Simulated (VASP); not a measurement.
# CmAs (Fm-3m) in VASP: a series of runs

CmAs is run at these levels: PBE+U; tasks: single point.

Program: VASP 6.6.1. These are calculated values, not measurements. Logs are shortened: lines on timing, memory, paths and dates and some standing lists are left out, and cuts for length are marked.

**1. The cell of the first run**

It takes space group Fm-3m (No. 225, cubic). Conventional cell: a = 5.955 Å, b = 5.955 Å, c = 5.955 Å, α = 90.00°, β = 90.00°, γ = 90.00°. Cm (site symmetry m-3m) has 6 As at 2.98 Å within 3.9 Å. Within 3.9 Å of As (site symmetry m-3m) lie 6 Cm at 2.98 Å.

**2. Single point, PBE+U, collinear spin**

Contents of INCAR:

```
ALGO = Normal
EDIFF = 1E-6
ENCUT = 500
GGA = PE
GGA_COMPAT = F
ISIF = 2
ISMEAR = 0
ISPIN = 2
LASPH = T
LCHARG = F
LDAU = T
LDAUJ = 0 0
LDAUL = 3 -1
LDAUPRINT = 1
LDAUTYPE = 2
LDAUU = 2 0
LMAXMIX = 6
LORBIT = 11
LREAL = F
LWAVE = F
MAGMOM = 7.48 0
NBANDS = 22
NELM = 200
PREC = Accurate
SIGMA = 0.05
```

Contents of KPOINTS:

```
k-points
0
Gamma
  6 6 6
```

Contents of POSCAR:

```
CmAs
1.0
    0.0000000000      2.9775669981      2.9775669981
    2.9775669981      0.0000000000      2.9775669981
    2.9775669981      2.9775669981      0.0000000000
Cm As
1 1
Direct
    0.5000000000      0.5000000000      0.5000000000
    0.0000000000      0.0000000000      0.0000000000
```

Potentials or basis: VASP PAW PBE potentials, release 64 (Cm, As).

Run with:

```console
cat potpaw_PBE.64/Cm/POTCAR potpaw_PBE.64/As/POTCAR > POTCAR
mpirun -np 1 vasp_std > vasp.out
```

OUTCAR:

```text
EDIFF = 1E-6
   ENCUT = 500
   GGA = PE
   ISIF = 2
   ISMEAR = 0
   ISPIN = 2
   LASPH = T
   LORBIT = 11
   LREAL = F
   NELM = 200
   PREC = Accurate

 ion  position               nearest neighbor table
   1  0.500  0.500  0.500-   2 2.98   2 2.98   2 2.98   2 2.98   2 2.98   2 2.98
   2  0.000  0.000  0.000-   1 2.98   1 2.98   1 2.98   1 2.98   1 2.98   1 2.98

  LATTYP: Found a face centered cubic cell.
 ALAT       =     5.9551339962

  Lattice vectors:

 A1 = (   0.0000000000,   2.9775669981,   2.9775669981)
 A2 = (   2.9775669981,   0.0000000000,   2.9775669981)
 A3 = (   2.9775669981,   2.9775669981,   0.0000000000)

Analysis of symmetry for initial positions (statically):
=====================================================================
 Subroutine PRICEL returns:
 Original cell was already a primitive cell.

 Routine SETGRP: Setting up the symmetry group for a
 face centered cubic supercell.

 Subroutine GETGRP returns: Found 48 space group operations
 (whereof 48 operations were pure point group operations)
 out of a pool of 48 trial point group operations.

The static configuration has the point symmetry O_h .

Analysis of symmetry for dynamics (positions and initial velocities):
=====================================================================
 Subroutine PRICEL returns:
 Original cell was already a primitive cell.

 Routine SETGRP: Setting up the symmetry group for a
 face centered cubic supercell.

 Subroutine GETGRP returns: Found 48 space group operations
 (whereof 48 operations were pure point group operations)
 out of a pool of 48 trial point group operations.

The dynamic configuration has the point symmetry O_h .

Analysis of structural, dynamic, and magnetic symmetry:
=====================================================================
 Subroutine PRICEL returns:
 Original cell was already a primitive cell.

 Routine SETGRP: Setting up the symmetry group for a
 face centered cubic supercell.

 Subroutine GETGRP returns: Found 48 space group operations
 (whereof 48 operations were pure point group operations)
 out of a pool of 48 trial point group operations.

The overall configuration has the point symmetry O_h .

 Subroutine INISYM returns: Found 48 space group operations
 (whereof 48 operations are pure point group operations),
 and found     1 'primitive' translations

----------------------------------------------------------------------------------------

                                     Primitive cell

  volume of cell :      52.7977

  direct lattice vectors                    reciprocal lattice vectors
     0.000000000  2.977566998  2.977566998    -0.167922334  0.167922334  0.167922334
     2.977566998  0.000000000  2.977566998     0.167922334 -0.167922334  0.167922334
     2.977566998  2.977566998  0.000000000     0.167922334  0.167922334 -0.167922334

  length of vectors
     4.210915632  4.210915632  4.210915632     0.290850014  0.290850014  0.290850014

[... 120 lines left out ...]
 -0.0000  0.9861  0.0000  0.0000 -0.0000 -0.0000  0.0000
 -0.0011  0.0000  0.9841  0.0000 -0.0000  0.0000 -0.0000
  0.0000  0.0000  0.0000  0.9826  0.0000  0.0000 -0.0000
  0.0000 -0.0000 -0.0000  0.0000  0.9841 -0.0000  0.0011
  0.0000 -0.0000  0.0000  0.0000 -0.0000  0.9849  0.0000
 -0.0000  0.0000 -0.0000 -0.0000  0.0011  0.0000  0.9835

spin component  2

  0.0195 -0.0000  0.0083  0.0000  0.0000  0.0000 -0.0000
 -0.0000  0.0009  0.0000  0.0000 -0.0000  0.0000  0.0000
  0.0083  0.0000  0.0153  0.0000 -0.0000 -0.0000  0.0000
  0.0000  0.0000  0.0000  0.0259  0.0000 -0.0000 -0.0000
  0.0000 -0.0000 -0.0000  0.0000  0.0153 -0.0000 -0.0083
  0.0000  0.0000 -0.0000 -0.0000 -0.0000  0.0089  0.0000
 -0.0000  0.0000  0.0000 -0.0000 -0.0083  0.0000  0.0195

 occupancies and eigenvectors

  o =  0.0009  v =  0.0000  0.0000  0.0000  0.0000  0.0000  0.0000  0.0000  0.0000  1.0000 -0.0000 -0.0000  0.0000 -0.0000 -0.0000      0.0000  0.0000  0.0000  0.0000  0.0000  0.0000  0.0000  0.0000  0.0000  0.0000  0.0000  0.0000  0.0000  0.0000
  o =  0.0089  v =  0.0000  0.0000  0.0000  0.0000  0.0000  0.0000  0.0000  0.6124 -0.0000 -0.7906 -0.0000 -0.0002 -0.0000 -0.0001      0.0000  0.0000  0.0000  0.0000  0.0000  0.0000  0.0000  0.0000  0.0000  0.0000  0.0000  0.0000  0.0000  0.0000
  o =  0.0089  v =  0.0000  0.0000  0.0000  0.0000  0.0000  0.0000  0.0000  0.0001  0.0000 -0.0002  0.0000  0.7906 -0.0000  0.6124      0.0000  0.0000  0.0000  0.0000  0.0000  0.0000  0.0000  0.0000  0.0000  0.0000  0.0000  0.0000  0.0000  0.0000
  o =  0.0089  v =  0.0000  0.0000  0.0000  0.0000  0.0000  0.0000  0.0000  0.0000  0.0000 -0.0000  0.0000  0.0000  1.0000  0.0000      0.0000  0.0000  0.0000  0.0000  0.0000  0.0000  0.0000  0.0000  0.0000  0.0000  0.0000  0.0000  0.0000  0.0000
  o =  0.0259  v =  0.0000  0.0000  0.0000  0.0000  0.0000  0.0000  0.0000  0.0003 -0.0000  0.0002 -1.0000  0.0003  0.0000 -0.0004      0.0000  0.0000  0.0000  0.0000  0.0000  0.0000  0.0000  0.0000  0.0000  0.0000  0.0000  0.0000  0.0000  0.0000
  o =  0.0259  v =  0.0000  0.0000  0.0000  0.0000  0.0000  0.0000  0.0000  0.7906 -0.0000  0.6124  0.0003 -0.0018  0.0000  0.0023      0.0000  0.0000  0.0000  0.0000  0.0000  0.0000  0.0000  0.0000  0.0000  0.0000  0.0000  0.0000  0.0000  0.0000
  o =  0.0259  v =  0.0000  0.0000  0.0000  0.0000  0.0000  0.0000  0.0000 -0.0023  0.0000 -0.0018 -0.0005 -0.6124 -0.0000  0.7906      0.0000  0.0000  0.0000  0.0000  0.0000  0.0000  0.0000  0.0000  0.0000  0.0000  0.0000  0.0000  0.0000  0.0000
  o =  0.9826  v = -0.0003 -0.0000 -0.0002  1.0000 -0.0061 -0.0000  0.0078  0.0000  0.0000  0.0000  0.0000  0.0000  0.0000  0.0000      0.0000  0.0000  0.0000  0.0000  0.0000  0.0000  0.0000  0.0000  0.0000  0.0000  0.0000  0.0000  0.0000  0.0000
  o =  0.9826  v =  0.0148 -0.0000  0.0115 -0.0099 -0.6122 -0.0000  0.7904  0.0000  0.0000  0.0000  0.0000  0.0000  0.0000  0.0000      0.0000  0.0000  0.0000  0.0000  0.0000  0.0000  0.0000  0.0000  0.0000  0.0000  0.0000  0.0000  0.0000  0.0000
  o =  0.9826  v =  0.7904 -0.0000  0.6123  0.0006  0.0115 -0.0000 -0.0148  0.0000  0.0000  0.0000  0.0000  0.0000  0.0000  0.0000      0.0000  0.0000  0.0000  0.0000  0.0000  0.0000  0.0000  0.0000  0.0000  0.0000  0.0000  0.0000  0.0000  0.0000
  o =  0.9849  v = -0.0035  0.0000  0.0045 -0.0000 -0.7905 -0.0092 -0.6123  0.0000  0.0000  0.0000  0.0000  0.0000  0.0000  0.0000      0.0000  0.0000  0.0000  0.0000  0.0000  0.0000  0.0000  0.0000  0.0000  0.0000  0.0000  0.0000  0.0000  0.0000
  o =  0.9849  v =  0.6124  0.0000 -0.7906  0.0000 -0.0045  0.0001 -0.0035  0.0000  0.0000  0.0000  0.0000  0.0000  0.0000  0.0000      0.0000  0.0000  0.0000  0.0000  0.0000  0.0000  0.0000  0.0000  0.0000  0.0000  0.0000  0.0000  0.0000  0.0000
  o =  0.9849  v =  0.0001  0.0000 -0.0001 -0.0000  0.0073 -1.0000  0.0056  0.0000  0.0000  0.0000  0.0000  0.0000  0.0000  0.0000      0.0000  0.0000  0.0000  0.0000  0.0000  0.0000  0.0000  0.0000  0.0000  0.0000  0.0000  0.0000  0.0000  0.0000
  o =  0.9861  v = -0.0000  1.0000  0.0000  0.0000  0.0000  0.0000  0.0000  0.0000  0.0000  0.0000  0.0000  0.0000  0.0000  0.0000      0.0000  0.0000  0.0000  0.0000  0.0000  0.0000  0.0000  0.0000  0.0000  0.0000  0.0000  0.0000  0.0000  0.0000

 number of electron      23.0000000 magnetization       6.9775320

 Free energy of the ion-electron system (eV)
  ---------------------------------------------------
  ext. energy  EPLUGINS =         0.00000000
  ---------------------------------------------------
  free energy    TOTEN  =       -24.79781806 eV

  energy without entropy =      -24.79685267  energy(sigma->0) =      -24.79733536

 E-fermi :   7.1138     XC(G=0): -10.4014

 val. band max:        7.0857494024   @ k =   0.5000   0.5000   0.0000
 cond. band min:       7.1292012434   @ k =   0.1667   0.1667   0.0000
 fundamental gap:      0.0434518409
 Fermi energy:         7.1137669293

 spin component 1

 k-point     1 :       0.0000    0.0000    0.0000
  band No.  band energies     occupation
      1     -44.7804      1.00000
      2     -14.4770      1.00000
      3     -14.4770      1.00000
      4     -14.4770      1.00000
      5      -3.8154      1.00000
      6       3.2205      1.00000
[... 389 lines left out ...]
     21      14.1147      0.00000
     22      16.7285      0.00000
 Fermi energy:         7.1137669293

 spin component 2

 k-point     1 :       0.0000    0.0000    0.0000
  band No.  band energies     occupation
      1     -41.0168      1.00000
      2     -11.7265      1.00000
      3     -11.7265      1.00000
      4     -11.7265      1.00000
      5      -3.7939      1.00000
      6       6.7678      1.00000
[... 389 lines left out ...]
     21      15.0516      0.00000
     22      17.5721      0.00000

------------------------ aborting loop because EDIFF is reached ----------------------------------------

  FORCE on cell =-STRESS in cart. coord.  units (eV):
  Direction    XX          YY          ZZ          XY          YZ          ZX
  --------------------------------------------------------------------------------------
  -------------------------------------------------------------------------------------
  Total       -0.0460336     -0.0460336     -0.0460336     -0.0000000      0.0000000      0.0000000
  in kB       -1.3969190     -1.3969190     -1.3969190     -0.0000000      0.0000000      0.0000000
  external PRESSURE =      -1.3969190 kB  Pullay stress =       0.0000000 kB

 VOLUME and BASIS-vectors are now :
 -----------------------------------------------------------------------------
  energy-cutoff  :      500.00
  volume of cell :       52.80
      direct lattice vectors                 reciprocal lattice vectors
     0.000000000  2.977566998  2.977566998    -0.167922334  0.167922334  0.167922334
     2.977566998  0.000000000  2.977566998     0.167922334 -0.167922334  0.167922334
     2.977566998  2.977566998  0.000000000     0.167922334  0.167922334 -0.167922334

 POSITION                                       TOTAL-FORCE (eV/Angst)
 -----------------------------------------------------------------------------------
      2.97757      2.97757      2.97757         0.000000      0.000000     -0.000000
      0.00000      0.00000      0.00000        -0.000000     -0.000000      0.000000
 -----------------------------------------------------------------------------------
    total drift:                               -0.000000     -0.000000      0.000000

  FREE ENERGIE OF THE ION-ELECTRON SYSTEM (eV)
  ---------------------------------------------------
  free  energy   TOTEN  =       -24.7978180556 eV

  energy  without entropy=      -24.7968526728  energy(sigma->0) =      -24.79733536

 total charge

# of ion       s       p       d       f       tot
--------------------------------------------------
    1        2.153   6.257   0.714   6.977  16.101
    2        1.207   1.635   0.016   0.000   2.858
--------------------------------------------------
tot          3.360   7.891   0.730   6.977  18.959

 magnetization (x)

# of ion       s       p       d       f       tot
--------------------------------------------------
    1        0.020  -0.109   0.148   6.771   6.830
    2       -0.011  -0.102   0.006   0.000  -0.107
--------------------------------------------------
tot          0.009  -0.212   0.154   6.771   6.723
```

Run time: 2.9 min. Hardware: 1 thread of Intel Xeon 8259CL, shared host; peak memory 0.24 GiB.

What came out:

```yaml
Free_energy: -24.7978 eV
Pressure: -0.1 GPa
Band_gap_on_the_k_mesh: zero (filled and empty bands overlap)
Net_moment: 6.98 μB per cell
Site_moments: Cm +6.83; As -0.11 μB
Valence_electrons_inside_the_program's_atomic_spheres: Cm 16.10; As 2.86
```

Eigenvalues of the final occupation matrices:
| site | spin | trace | eigenvalues |
| --- | --- | --- | --- |
| site 1 f | 1 | 6.89 | 0.98 0.98 0.98 0.98 0.98 0.98 0.99 |
| site 1 f | 2 | 0.11 | 0.00 0.01 0.01 0.01 0.03 0.03 0.03 |

Caveat: the magnetic or orbital state may not be the lowest; spin-orbit coupling is left out, which moves the levels of the heavy elements; the U is typed as a test and isn't derived for this compound.

**3. Single point, PBE+U, collinear spin**

This run uses another cell than the first one, of 26.29 Å³/atom.

Contents of INCAR:

```
ALGO = Normal
EDIFF = 1E-6
ENCUT = 500
GGA = PE
GGA_COMPAT = False
ISIF = 2
ISMEAR = 0
ISPIN = 2
LASPH = True
LCHARG = True
LDAU = True
LDAUJ = 0 0
LDAUL = 3 -1
LDAUPRINT = 1
LDAUTYPE = 2
LDAUU = 2 0
LELF = True
LMAXMIX = 6
LORBIT = 11
LREAL = False
LVHAR = True
LWAVE = False
MAGMOM = 7.47 -0.13
NBANDS = 22
NELM = 200
PREC = Accurate
SIGMA = 0.05
```

KPOINTS is that of step 2.

Contents of POSCAR:

```
CmAs
1.0
    0.0000000000      2.9735916035      2.9735916035
    2.9735916035      0.0000000000      2.9735916035
    2.9735916035      2.9735916035      0.0000000000
Cm As
1 1
Direct
    0.5000000000      0.5000000000      0.5000000000
    0.0000000000      0.0000000000      0.0000000000
```

Potentials or basis: VASP PAW PBE potentials, release 64 (Cm, As).

Run with:

```console
cat potpaw_PBE.64/Cm/POTCAR potpaw_PBE.64/As/POTCAR > POTCAR
mpirun -np 1 vasp_std > vasp.out
```

Wall time 2.7 min (1 thread of Intel Xeon 8259CL, shared host); peak memory 0.23 GiB.

Results (log left out):

```yaml
Free_energy: -24.7978 eV
Pressure: 0.0 GPa
Band_gap_on_the_k_mesh: zero (filled and empty bands overlap)
Net_moment: 6.98 μB per cell
Site_moments: Cm +6.83; As -0.11 μB
Valence_electrons_inside_the_program's_atomic_spheres: Cm 16.11; As 2.86
```

Levels at points of the mesh, in eV from the Fermi level:
Spin up:
```tsv
k point	band 11	band 12	band 13	band 14	band 15	band 16	band 17	band 18	band 19	band 20
(0.00, 0.00, 0.00)	-3.49	-3.49	1.06	1.06	1.06	1.12	1.12	1.12	2.09	2.09
(0.50, 0.00, 0.00)	-3.54	-3.48	-3.46	-2.21	-2.21	3.83	3.83	3.89	4.08	7.85
(0.50, 0.50, 0.00)	-3.57	-3.52	-2.17	-0.80	-0.05	-0.05	2.83	3.34	4.84	4.84
```
Spin down:
```
           k point  band 4  band 5  band 6  band 7  band 8  band 9  band 10  band 11  band 12  band 13
(0.00, 0.00, 0.00)  -18.83  -10.93   -0.35   -0.35   -0.35    1.89     2.07     2.07     2.07     2.43
(0.50, 0.00, 0.00)  -18.86   -9.20   -4.30   -1.93   -1.93    1.73     2.01     2.01     2.25     2.25
(0.50, 0.50, 0.00)  -18.96  -10.07   -1.86   -0.72   -0.72   -0.04     2.13     2.13     2.22     2.22
```

Eigenvalues of the final occupation matrices:
```tsv
site	spin	trace	eigenvalues
site 1 f	1	6.89	0.98 0.98 0.98 0.98 0.98 0.98 0.99
site 1 f	2	0.11	0.00 0.01 0.01 0.01 0.03 0.03 0.03
```

Caveat: the magnetic or orbital state may not be the lowest; spin-orbit coupling is left out, which moves the levels of the heavy elements; the U is typed as a test and isn't derived for this compound.

The gap in the log of VASP goes by the Fermi energy; the results here count the filled bands.